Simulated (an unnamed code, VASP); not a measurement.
# Two plane-wave programs on MoH6

INCAR

```
  ALGO = Normal
  EDIFF = 1E-6
  ENCUT = 520
  GGA = PE
  ISIF = 2
  ISMEAR = 0
  LASPH = T
  LCHARG = F
  LREAL = F
  LWAVE = F
  NBANDS = 19
  NELM = 80
  PREC = Accurate
  SIGMA = 0.1
```

Contents of KPOINTS:

```
k-points
0
Gamma
  4 4 2
```

File POSCAR:

```
MoH6
1.0
    3.7893134100      0.0000000000      0.0000000000
    0.0000000000      3.7893134100      0.0000000000
    0.0000000000      0.0000000000      7.5786268200
H Mo
6 1
Direct
    0.5000000000      0.0000000000      0.0000000000
    0.5000000000      0.0000000000      0.5000000000
    0.0000000000      0.5000000000      0.0000000000
    0.0000000000      0.5000000000      0.5000000000
    0.0000000000      0.0000000000      0.2500000000
    0.0000000000      0.0000000000      0.7500000000
    0.0000000000      0.0000000000      0.0000000000
```

Input for the unnamed code:

```yaml
crystal:
  lattice:
    - [3.78931341, 0.0, 0.0]
    - [0.0, 3.78931341, 0.0]
    - [0.0, 0.0, 7.57862682]
  atoms:
    - { symbol: H, position: [0.5, 0.0, 0.0] }
    - { symbol: H, position: [0.5, 0.0, 0.5] }
    - { symbol: H, position: [0.0, 0.5, 0.0] }
    - { symbol: H, position: [0.0, 0.5, 0.5] }
    - { symbol: H, position: [0.0, 0.0, 0.25] }
    - { symbol: H, position: [0.0, 0.0, 0.75] }
    - { symbol: Mo, position: [0.0, 0.0, 0.0] }
basis:
  ecutwfc: 420
kpoints:
  mp_grid: { grid: [4, 4, 2] }
hamiltonian:
  xc: pbe
scf:
  occupations: { method: gaussian, width: 0.1 }
  lower_state_search: "off"
output:
  forces: true
  stress: true
  eigenvalues: true
```

Change from the starting cell: ordered vacancies on the cation sites of rhenium trioxide (P4/mmm, No. 123).

Alike in both runs: task single point; functional PBE; k mesh 4 × 4 × 2; occupations gaussian, width 0.1 eV; no spin polarisation.

```csv
,VASP,unnamed code
version,VASP 6.6.1,unnamed code
potentials or method,"VASP PAW PBE potentials, release 64 (H, Mo_sv)","scalar-relativistic, plane waves, PAW"
plane-wave cutoff (eV),520,420
valence electrons in the cell,20,20
```

VASP gave:

```
gap on the k mesh at the Fermi level (eV)                     : none
pressure (GPa)                                                : -8.5
traceless stress, the component that is largest in VASP (GPa) : 1.58
rms of the force components (eV/Å)                            : 0.103
```

What did the unnamed code give for the same quantities?

gap on the k mesh at the Fermi level (eV): none; pressure (GPa): -8.4; traceless stress, the component that is largest in VASP (GPa): 1.61; rms of the force components (eV/Å): 0.105.

Atom by atom the forces differ by 0.001 eV/Å (rms over components). A gap of «none» marks a metal or a gap that the smearing closes.

The k mesh is coarse, so the values compare programs but aren't converged.

How long it took:

- unnamed code: 1.4 s of wall time on 1 thread of an Arm Neoverse V2, started by `dft run input.yaml --threads 1 --pin off --max-ram 2048MiB --backend cpu --events-out ev --progress --plain --runs-dir out`.

Each run was timed once on a shared host, so it is rough. A run may also have computed things that aren't shown. The unnamed code was a development build. These times show the scale of the cost.
